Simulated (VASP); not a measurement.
Runs of VASP 6.6.1 on NaF. The structure is that of space group Fm-3m (No. 225), or close to it. The cells are those of the table. 

```tsv
task	cell	k mesh	gap on the mesh (eV)	pressure (GPa)
single point	a = 3.295 Å, angles 60.0°, 2 atoms	8 × 8 × 8	(b)	(a)
single point	a = 3.066 Å, angles 60.0°, 2 atoms	10 × 10 × 10	7.34	15.2
single point	a = 3.251 Å, angles 60.0°, 2 atoms	8 × 8 × 8	6.28	0.9
relaxation of cell and atoms	relaxed to 5 GPa from a = 3.273 Å, angles 60.0°, 2 atoms	8 × 8 × 8	6.65	5.0
```

Alike in all rows: level PBEsol; potentials or basis VASP PAW PBE potentials, release 64 (Na_pv, F); no spin polarisation; cutoff (eV) 600; smearing gaussian 0.01 eV.

Q: Fill in the values left out.

A: (a) -1.1; (b) 6.08.

Caveats: the PAW data sets were made with another functional, which shifts forces and pressure a little; the cell stands under pressure (at least some runs); the cell is relaxed towards a set pressure, so the run minimises the enthalpy, not the energy (at least some runs).

A k mesh can miss the band edges.

Wall time of the runs with 2 atoms in the input: PBEsol single point (3 runs), 10 to 16 s each; PBEsol cell relaxation, 53 s. They ran on one MPI rank of Intel Xeon (Emerald Rapids) or Intel Xeon 8481C. Launch command: `mpirun -np 1 vasp_std > vasp.out`. Each time covers all that its run computed. The hosts were shared, so the times are rough.
